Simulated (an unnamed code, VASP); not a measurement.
# Two plane-wave programs on CuO

```
CELL_PARAMETERS angstrom
2.08215 -2.08794 0.00000
2.08215 2.08794 0.00000
0.00000 0.00000 5.15126
ATOMIC_POSITIONS crystal
Cu 0.00000 0.50000 0.00000
Cu 0.50000 0.00000 0.50000
O 0.50000 0.50000 0.25000
O 0.50000 0.50000 0.75000
```

Alike in both runs: functional PBE; k mesh 14 × 14 × 8; occupations gaussian, width 0.1 eV; no spin polarisation.

The unnamed code relaxed the structure, and its values are those at the end. VASP's run is a single point on that final structure, the one shown.

```csv
,VASP,unnamed code
version,VASP 6.6.1,unnamed code
potentials or method,"VASP PAW PBE potentials, release 64 (Cu, O)","scalar-relativistic, plane waves, PAW"
plane-wave cutoff (eV),520,420
valence electrons in the cell,34,50
```

The unnamed code gave:

- gap on the k mesh at the Fermi level (eV): none
- pressure (GPa): 0.0

What did VASP give for the same quantities?

gap on the k mesh at the Fermi level (eV): none; pressure (GPa): 0.7.

A gap of «none» marks a metal or a gap that the smearing closes. VASP's potentials hold 34 valence electrons a cell and the unnamed code's 50, so a difference there can come from the potentials and not from the codes.

Cost of the runs:

- unnamed code: 191 s of wall time on 1 thread of an Intel Xeon at 2.7 GHz, started by `dft run input.yaml --threads 1 --pin off --max-ram 2560MiB --backend cpu --events-out ev --progress --plain --runs-dir out`.

Each time is that of a single run on a shared host, so it is rough. The unnamed code's time covers its whole relaxation, of 11 steps. The unnamed code was a development build.
